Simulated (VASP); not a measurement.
Input of a VASP 6.6.1 run:

INCAR

```
SYSTEM = HfS2
PREC = Accurate ; ENCUT = 400
EDIFF = 1E-6 ; ISMEAR = 0
SIGMA = 0.02 ; LREAL = .False.
LASPH = .True. ; NELM = 200
ALGO = Normal ; ISIF = 2
LWAVE = .False. ; LCHARG = .True.
LMAXMIX = 4 ; LDAU = .True.
LDAUTYPE = 2 ; LDAUL = 2 -1
LDAUU = 6 0 ; LDAUJ = 0 0
LDAUPRINT = 1 ; LDIPOL = .True.
IDIPOL = 3 ; DIPOL = 0.5 0.5 0.500
GGA = PE ; IVDW = 12
LELF = .True. ; LVHAR = .True.
LVACPOTAV = .True. ; NBANDS = 18
GGA_COMPAT = .False. ; NELMDL = -8
```

Contents of KPOINTS:

```
regular mesh
0
Gamma
  9 9 1
  0 0 0
```

The input POSCAR:

```
HfS2
1.0
    3.4740000000      0.0000000000      0.0000000000
   -1.7370000000      3.0085722527      0.0000000000
    0.0000000000      0.0000000000     32.0000000000
Hf S
1 2
Direct
    0.0000000000      0.0000000000      0.5000000000
    0.3333333333      0.6666666667      0.5478437500
    0.6666666667      0.3333333333      0.4521562500
```

Potentials or basis: VASP PAW PBE potentials, release 64 (Hf_pv, S).

Run with:

```bash
$ cat potpaw_PBE.64/Hf_pv/POTCAR potpaw_PBE.64/S/POTCAR > POTCAR
$ mpirun -np 1 vasp_std > vasp.out
```

(1) Predict the band gap on the k mesh.

(2) What does it give for the largest force?

(3) Estimate the dispersion energy per atom.

Results:

(1) 1.35 eV (least direct gap 2.45 eV).

(2) 0.600 eV/Å.

(3) -0.246 eV.

Caveat: spin-orbit coupling is left out, which moves the levels of the heavy elements.

The PBE+D3(BJ)+U single point behind this (3 atoms in its input) needed 87 s on one MPI rank of Intel Xeon Platinum 8375C (Ice Lake). The host was shared, so the time is rough.
